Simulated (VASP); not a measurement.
# LiSi2 (Cmcm) in VASP: single point with PBE

Aim: the single point of LiSi2 with PBE.

Everything below comes from runs of VASP 6.6.1. Logs are shortened: lines on timing, memory, paths and dates and some standing lists are left out, and cuts for length are marked.

## Step 1: The cell of the first run

The structure is orthorhombic, space group Cmcm (No. 63). Conventional cell: a = 3.804 Å, b = 8.116 Å, c = 5.943 Å, α = 90.00°, β = 90.00°, γ = 90.00°. Li (site symmetry m2m) has 12 Si at 2.72 to 3.57 Å and 2 Li at 3.05 Å within 3.6 Å. Si (site symmetry m) has 4 Si at 2.44 to 2.63 Å and 5 Li at 2.72 to 2.79 Å within 3.2 Å.

## Step 2: Single point, PBE

Input file INCAR:

```
  PREC = Accurate
  ENCUT = 520
  EDIFF = 1E-7
  ISMEAR = 0
  SIGMA = 0.1
  LREAL = False
  LASPH = True
  NELM = 80
  ALGO = Normal
  ISIF = 2
  LWAVE = False
  LCHARG = False
  GGA = PE
  NBANDS = 20
```

Input file KPOINTS:

```
regular mesh
0
Gamma
  10 6 10
```

Input file POSCAR:

```
LiSi2
1.0
    3.8011481224      0.0000000000     -0.1553901218
    0.0000000000      5.9431059696      0.0000000000
   -1.7347886877      0.0000000000      4.1325346984
Li Si
2 4
Direct
    0.9583045533      0.7500000000      0.9166022126
    0.0416954467      0.2500000000      0.0833977874
    0.6588819746      0.9552868501      0.3177581478
    0.3411180254      0.4552868501      0.6822418522
    0.6588819746      0.5447131499      0.3177581478
    0.3411180254      0.0447131499      0.6822418522
```

Potentials or basis: VASP PAW PBE potentials, release 64 (Li_sv, Si).

The run is started by

```bash
$ cat potpaw_PBE.64/Li_sv/POTCAR potpaw_PBE.64/Si/POTCAR > POTCAR
$ mpirun -np 1 vasp_std > vasp.out
```

OUTCAR:

```text
PREC = Accurate
   ENCUT = 520
   EDIFF = 1E-7
   ISMEAR = 0
   LREAL = False
   LASPH = True
   NELM = 80
   ISIF = 2
   GGA = PE

 ion  position               nearest neighbor table
   1  0.958  0.750  0.917-   3 2.72   5 2.72   4 2.76   6 2.76   4 2.76   6 2.76   5 2.79   3 2.79
                             3 2.79   5 2.79
   2  0.042  0.250  0.083-   4 2.72   6 2.72   3 2.76   5 2.76   3 2.76   5 2.76   4 2.79   6 2.79
                             4 2.79   6 2.79
   3  0.659  0.955  0.318-   5 2.44   6 2.47   6 2.47   6 2.63   1 2.72   2 2.76   2 2.76   1 2.79
                             1 2.79
   4  0.341  0.455  0.682-   6 2.44   5 2.47   5 2.47   5 2.63   2 2.72   1 2.76   1 2.76   2 2.79
                             2 2.79
   5  0.659  0.545  0.318-   3 2.44   4 2.47   4 2.47   4 2.63   1 2.72   2 2.76   2 2.76   1 2.79
                             1 2.79
   6  0.341  0.045  0.682-   4 2.44   3 2.47   3 2.47   3 2.63   2 2.72   1 2.76   1 2.76   2 2.79
                             2 2.79

  LATTYP: Found a base centered orthorhombic cell.
 ALAT       =     3.8043229540
 B/A-ratio  =     2.1334820442
 C/A-ratio  =     1.5621980682

  Lattice vectors:

 A1 = (  -2.0663594347,   0.0000000000,  -3.9771445766)
 A2 = (  -1.7347886877,   0.0000000000,   4.1325346984)
 A3 = (   0.0000000000,   5.9431059696,   0.0000000000)

Analysis of symmetry for initial positions (statically):
=====================================================================
 Subroutine PRICEL returns:
 Original cell was already a primitive cell.

 Routine SETGRP: Setting up the symmetry group for a
 base centered orthorhombic supercell.

 Subroutine GETGRP returns: Found  4 space group operations
 (whereof  2 operations were pure point group operations)
 out of a pool of  8 trial point group operations.

The static configuration has the point symmetry S_2 .
 The point group associated with its full space group is C_2h.

Analysis of symmetry for dynamics (positions and initial velocities):
=====================================================================
 Subroutine PRICEL returns:
 Original cell was already a primitive cell.

 Routine SETGRP: Setting up the symmetry group for a
 base centered orthorhombic supercell.

 Subroutine GETGRP returns: Found  4 space group operations
 (whereof  2 operations were pure point group operations)
 out of a pool of  8 trial point group operations.

The dynamic configuration has the point symmetry S_2 .
 The point group associated with its full space group is C_2h.

 Subroutine INISYM returns: Found  4 space group operations
 (whereof  2 operations are pure point group operations),
 and found     1 'primitive' translations

----------------------------------------------------------------------------------------

                                     Primitive cell

  volume of cell :      91.7545

  direct lattice vectors                    reciprocal lattice vectors
     3.801148122  0.000000000 -0.155390122     0.267671885  0.000000000  0.112365459
     0.000000000  5.943105970  0.000000000     0.000000000  0.168262186  0.000000000
    -1.734788688  0.000000000  4.132534698     0.010064904  0.000000000  0.246207366

  length of vectors
     3.804322954  5.943105970  4.481889649     0.290300248  0.168262186  0.246413006

  position of ions in fractional coordinates (direct lattice)
     0.958304553  0.750000000  0.916602213
     0.041695447  0.250000000  0.083397787
     0.658881975  0.955286850  0.317758148
     0.341118025  0.455286850  0.682241852
     0.658881975  0.544713150  0.317758148
     0.341118025  0.044713150  0.682241852

  ion indices of the primitive-cell ions
   primitive index   ion index
                 1           1
                 2           2
                 3           3
                 4           4
                 5           5
                 6           6

----------------------------------------------------------------------------------------

 KPOINTS: regular mesh

Automatic generation of k-mesh.
 Grid dimensions read from file:
 generate k-points for:   10    6   10

 Generating k-lattice:

  Cartesian coordinates                     Fractional coordinates (reciprocal lattice)
     0.026767188  0.000000000  0.011236546     0.100000000  0.000000000  0.000000000
     0.000000000  0.028043698  0.000000000     0.000000000  0.166666667  0.000000000
     0.001006490  0.000000000  0.024620737    -0.000000000  0.000000000  0.100000000

  Length of vectors
     0.029030025  0.028043698  0.024641301

  Shift w.r.t. Gamma in fractional coordinates (k-lattice)
     0.000000000  0.000000000  0.000000000

 Subroutine IBZKPT returns following result:
 ===========================================

 Found    208 irreducible k-points:

 Following reciprocal coordinates:
            Coordinates               Weight
  0.000000  0.000000  0.000000      1.000000
  0.100000  0.000000 -0.000000      2.000000
  0.100000  0.000000 -0.100000      2.000000
  0.200000  0.000000 -0.000000      2.000000
  0.200000  0.000000 -0.200000      2.000000
  0.300000  0.000000  0.000000      2.000000
[... 16 lines left out ...]
  0.000000  0.333333  0.000000      2.000000
  0.100000  0.333333 -0.000000      4.000000
 [... further k-points ...]
   k-points           NKPTS =    208   k-points in BZ     NKDIM =    208   number of bands    NBANDS=     20
   number of dos      NEDOS =    301   number of ions     NIONS =      6
   total plane-waves  NPLWV =  48384
   dimension x,y,z NGX =    28 NGY =   48 NGZ =   36
   dimension x,y,z NGXF=    56 NGYF=   96 NGZF=   72
   ions per type =               2   4
   NGX,Y,Z   is equivalent  to a cutoff of  12.24, 13.43, 13.35 a.u.
   NGXF,Y,Z  is equivalent  to a cutoff of  24.47, 26.85, 26.71 a.u.
 SYSTEM =  unknown system
   PREC   = accura    normal or accurate (medium, high low for compatibility)
   ISTART =      0    job   : 0-new  1-cont  2-samecut
   ICHARG =      2    charge: 1-file 2-atom 10-const
   ISPIN  =      1    spin polarized calculation?
   LNONCOLLINEAR =      F non collinear calculations
   LSORBIT =      F    spin-orbit coupling
   LASPH  =      T    aspherical Exc in radial PAW
   ENCUT  =  520.0 eV  38.22 Ry    6.18 a.u.   7.07 11.05  8.33*2*pi/ulx,y,z
   NELM   =     80;   NELMIN=  2; NELMDL= -5     # of ELM steps
   EDIFF  = 0.1E-06   stopping-criterion for ELM
   LREAL  =      F    real-space projection
   EDIFFG = 0.1E-05   stopping-criterion for IOM
   NSW    =      0    number of steps for IOM
   IBRION =     -1    ionic relax: 0-MD 1-quasi-New 2-CG
   NFREE  =      0    steps in history (QN), initial steepest desc. (CG)
   ISIF   =      2    stress and relaxation
   ISYM   =      2    0-nonsym 1-usesym 2-fastsym
   POTIM  = 0.5000    time-step for ionic-motion
   TEBEG  =    0.0;   TEEND  =   0.0 temperature during run
   PSTRESS=    0.0 pullay stress
   NELECT =      22.0000    total number of electrons
   NUPDOWN=      -1.0000    fix difference up-down
   EMIN   =  10.00;   EMAX   =-10.00  energy-range for DOS
   EFERMI =   0.00;   METHOD = LEGACY
   ISMEAR =     0;   SIGMA  =   0.10  broadening in eV -4-tet -1-fermi 0-gaus
   EFERMI_NEDOS =   21; number of points for ismear=-14 and -15
   IALGO  =     38    algorithm
   IMIX   =      4    mixing-type and parameters
     AMIX     =   0.40;   BMIX     =  1.00
     AMIX_MAG =   1.60;   BMIX_MAG =  1.00
  volume/ion in A,a.u.               =      15.29       103.20
  Fermi-wavevector in a.u.,A,eV,Ry     =   1.017045  1.921936 14.073589  1.034380
  Thomas-Fermi vector in A             =   2.150423
   LORBIT       =      0    0 simple, 1 ext, 2 COOP (PROOUT), +10 PAW based schemes
   GGA     = PE    functional components
   LHFCALC =     F    Hartree Fock is set to
   AEXX    =    0.0000 exact exchange contribution
   IVDW    =     0    specifies the selected vdW correction
   LEPSILON=     F    determine dielectric tensor
   LRPA    =     F    only Hartree local field effects (RPA)
 non-spin polarized calculation
 Gauss-broadening in eV      SIGMA  =   0.10
  energy-cutoff  :      520.00
  volume of cell :       91.75
 maximum number of plane-waves:      2496
   NGX = 15   NGY = 23   NGZ = 17

 number of electron      21.9999999 magnetization

 Free energy of the ion-electron system (eV)
  ---------------------------------------------------
  ext. energy  EPLUGINS =         0.00000000
  ---------------------------------------------------
  free energy    TOTEN  =       -25.83057601 eV

  energy without entropy =      -25.82529381  energy(sigma->0) =      -25.82793491

 E-fermi :   6.7635     XC(G=0):  -9.8765

 val. band max:        6.7283318876   @ k =   0.0000   0.3333   0.1000
 cond. band min:       6.7694270738   @ k =   0.1000  -0.1667  -0.1000
 fundamental gap:      0.0410951862
 Fermi energy:         6.7635180096

 k-point     1 :       0.0000    0.0000    0.0000
  band No.  band energies     occupation
      1     -39.7180      2.00000
      2     -39.7109      2.00000
      3      -5.3654      2.00000
      4      -2.6737      2.00000
      5      -0.3457      2.00000
      6       2.9625      2.00000
[... 12 lines left out ...]
     19      10.8515      0.00000
     20      11.8143      0.00000

 k-point     2 :       0.1000    0.0000   -0.0000
  band No.  band energies     occupation
      1     -39.7180      2.00000
      2     -39.7109      2.00000
      3      -5.2650      2.00000
      4      -2.5604      2.00000
      5      -0.3360      2.00000
      6       2.5911      2.00000
[... 12 lines left out ...]
     19      11.0727      0.00000
     20      11.7933      0.00000
[... 465 lines left out ...]
      3      -4.9642      2.00000
      4      -3.8218      2.00000
      5       1.4009      2.00000
      6       3.2709      2.00000
[... 12 lines left out ...]
     19      12.2086      0.00000
     20      12.6540      0.00000

 k-point    24 :       0.1000    0.3333   -0.0000
  band No.  band energies     occupation
      1     -39.7162      2.00000
      2     -39.7127      2.00000
      3      -4.8635      2.00000
      4      -3.7192      2.00000
      5       1.3279      2.00000
      6       3.0700      2.00000
[... 12 lines left out ...]
     19      12.3676      0.00000
     20      12.9021      0.00000

 [... further k-points ...]

------------------------ aborting loop because EDIFF is reached ----------------------------------------

  FORCE on cell =-STRESS in cart. coord.  units (eV):
  Direction    XX          YY          ZZ          XY          YZ          ZX
  --------------------------------------------------------------------------------------
  -------------------------------------------------------------------------------------
  Total       -0.0555865     -0.0464369     -0.0516908      0.0000000      0.0000000      0.0000783
  in kB       -0.9706273     -0.8108612     -0.9026028      0.0000000      0.0000000      0.0013665
  external PRESSURE =      -0.8946971 kB  Pullay stress =       0.0000000 kB

 VOLUME and BASIS-vectors are now :
 -----------------------------------------------------------------------------
  energy-cutoff  :      520.00
  volume of cell :       91.75
      direct lattice vectors                 reciprocal lattice vectors
     3.801148122  0.000000000 -0.155390122     0.267671885  0.000000000  0.112365459
     0.000000000  5.943105970  0.000000000     0.000000000  0.168262186  0.000000000
    -1.734788688  0.000000000  4.132534698     0.010064904  0.000000000  0.246207366

 POSITION                                       TOTAL-FORCE (eV/Angst)
 -----------------------------------------------------------------------------------
      2.05255      4.45733      3.63898         0.000021     -0.000000     -0.000519
      0.01381      1.48578      0.33817        -0.000021     -0.000000      0.000519
      1.95326      5.67737      1.21076         0.000069     -0.003653      0.004625
      0.11309      2.70582      2.76638        -0.000069     -0.003653     -0.004625
      1.95326      3.23729      1.21076         0.000069      0.003653      0.004625
      0.11309      0.26573      2.76638        -0.000069      0.003653     -0.004625
 -----------------------------------------------------------------------------------
    total drift:                               -0.000000      0.000000     -0.000000

  FREE ENERGIE OF THE ION-ELECTRON SYSTEM (eV)
  ---------------------------------------------------
  free  energy   TOTEN  =       -25.8305760108 eV

  energy  without entropy=      -25.8252938090  energy(sigma->0) =      -25.82793491
```

It took 4.8 min on 1 thread of Intel Xeon Platinum 8488C (Sapphire Rapids), shared host; peak memory 0.41 GiB.

What came out:

```yaml
Free_energy: -25.8306 eV
Largest_force: 0.006 eV/Å
Band_gap_on_the_k_mesh: zero (bands 11 and 12 overlap by 2.98 eV)
```

Forces in eV/Å, atoms in the order of the input:
```
Li   0.000  0.000 -0.001
Li   0.000  0.000  0.001
Si   0.000 -0.004  0.005
Si   0.000 -0.004 -0.005
Si   0.000  0.004  0.005
Si   0.000  0.004 -0.005
```

Levels at points of the mesh, in eV from the Fermi level:
```tsv
k point	band 9	band 10	band 11	band 12	band 13	band 14
(0.00, 0.00, 0.00)	-1.60	-0.54	-0.25	0.06	0.19	0.23
(0.50, 0.00, 0.00)	-3.21	-2.43	-2.18	-0.56	0.91	2.49
(0.50, 0.00, 0.50)	-3.21	-2.43	-2.18	-0.56	0.91	2.49
(0.00, 0.50, 0.00)	-1.54	-1.54	-1.23	-1.23	1.28	1.28
(0.50, 0.50, 0.00)	-2.52	-2.52	-0.73	-0.73	1.23	1.23
(0.50, 0.50, 0.50)	-2.52	-2.52	-0.73	-0.73	1.23	1.23
(0.00, 0.00, 0.50)	-3.14	-0.80	0.17	2.22	2.63	4.06
(0.00, 0.50, 0.50)	-2.30	-2.30	0.79	0.79	1.31	1.31
```

Caveat: the cutoff is under 1.25 times the usual one of these potentials, so pressure, stress and relaxed cells hold a basis-set (Pulay) error.
